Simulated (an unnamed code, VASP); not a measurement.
# One calculation of NaI, two programs

File INCAR:

```
SYSTEM = NaI
PREC     = Accurate       ! precision mode
ENCUT    = 520            ! plane-wave cutoff, eV
EDIFF    = 1E-7           ! SCF threshold, eV
ISMEAR   = -1             ! smearing method
SIGMA    = 0.05           ! smearing width, eV
LREAL    = .FALSE.        ! projectors in reciprocal space
LASPH    = .TRUE.         ! aspherical terms in the spheres
NELM     = 80             ! most SCF steps
ALGO     = Normal         ! electronic algorithm
ISIF     = 2              ! what is computed and relaxed
LWAVE    = .FALSE.        ! write WAVECAR
LCHARG   = .FALSE.        ! write CHGCAR
GGA      = PE             ! functional
NBANDS   = 14             ! bands
```

KPOINTS

```
regular mesh
0
G
  10 10 10
  0 0 0
```

File POSCAR:

```
NaI
1.0
    0.0000000000      3.6050970386      3.6050970386
    3.6050970386      0.0000000000      3.6050970386
    3.6050970386      3.6050970386      0.0000000000
Na I
1 1
Direct
    0.0000000000      0.0000000000      0.0000000000
    0.2500000000      0.2500000000      0.2500000000
```

Input for the unnamed code:

```yaml
crystal:
  lattice:
    - [0.0, 3.6050970386, 3.6050970386]
    - [3.6050970386, 0.0, 3.6050970386]
    - [3.6050970386, 3.6050970386, 0.0]
  atoms:
    - { symbol: Na, position: [0.0, 0.0, 0.0] }
    - { symbol: I, position: [0.25, 0.25, 0.25] }
kpoints:
  mp_grid: { grid: [10, 10, 10] }
scf:
  occupations: { method: fermi_dirac, width: 0.05 }
hamiltonian:
  xc: pbe
  pseudopotentials: { kind: all_electron, lapw: { basis_error: 0.001 } }
output:
  forces: true
  stress: true
  eigenvalues: true
```

Change from the starting cell: volume scaled by 1.02.

Alike in both runs: task single point; functional PBE; k mesh 10 × 10 × 10; occupations fermi-dirac, width 0.05 eV; no spin polarisation.

|  | VASP | unnamed code |
| --- | --- | --- |
| version | VASP 6.6.1 | unnamed code |
| potentials or method | VASP PAW PBE potentials, release 64 (Na_pv, I), cutoff 520 eV | all-electron LAPW, scalar-relativistic |

```tsv
	VASP	unnamed code	unnamed code less VASP
gap on the k mesh at the Fermi level (eV)	3.74	3.74	+0.003
pressure (GPa)	-0.2	-0.2	0.00
```

The unnamed code ran all-electron here, and VASP with PAW potentials.

Spin-orbit coupling is off throughout.
